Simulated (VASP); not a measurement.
Write the native input for VASP 6.6.1 that does the following.

* Task: single point
* Functional: PBEsol
* Dispersion: D3(BJ)
* Potentials or basis: VASP PAW PBE potentials, release 64 (Se)
* Cutoff: 520 eV
* k mesh: 12 × 12 × 8
* Occupations: gaussian, width 0.03 eV
* Spin: no spin polarisation
* Dipole correction: no
* Further INCAR settings: ALGO = Normal; EDIFF = 1e-06; NBANDS = 16

The structure of Se lies in POSCAR:

```
Se
1.0
    3.6564284101      0.0000000000      0.0000000000
   -1.8282142051      3.1665598903      0.0000000000
    0.0000000000      0.0000000000      5.8038488154
Se
3
Direct
    0.2610773134      0.0000000000      0.3333333333
    0.0000000000      0.2610773134      0.6666666667
    0.7389226866      0.7389226866      0.0000000000
```

This cell differs from its parent crystal: c/a of the conventional cell at fixed volume 1.5873.

The input as run:

INCAR

```
SYSTEM = Se
PREC = Accurate
ENCUT = 520
EDIFF = 1E-6
ISMEAR = 0
SIGMA = 0.03
LREAL = .False.
LASPH = .True.
NELM = 80
ALGO = Normal
ISIF = 2
LWAVE = .False.
LCHARG = .True.
GGA = PS
IVDW = 12
LELF = .True.
LVHAR = .True.
NBANDS = 16
```

KPOINTS

```
regular mesh
0
Gamma
  12 12 8
  0 0 0
```

Potentials or basis: VASP PAW PBE potentials, release 64 (Se).

The run is started by

```sh
$ cat potpaw_PBE.64/Se/POTCAR > POTCAR
$ mpirun -np 1 vasp_std > vasp.out
```

It gave:

The pressure is -4.0 GPa, the largest force is 0.139 eV/Å and the band gap on the k mesh is zero (bands 9 and 10 overlap by 0.26 eV). The dispersion energy per atom is -0.335 eV.

Caveat: the stress differs along the axes, from -12 to 0 GPa; the PAW data sets were made with another functional, which shifts forces and pressure a little.

It took 43 s on 1 thread of Intel(R) Xeon(R) 6975P-C (Granite Rapids), with other jobs on the host, peak memory 0.26 GiB.
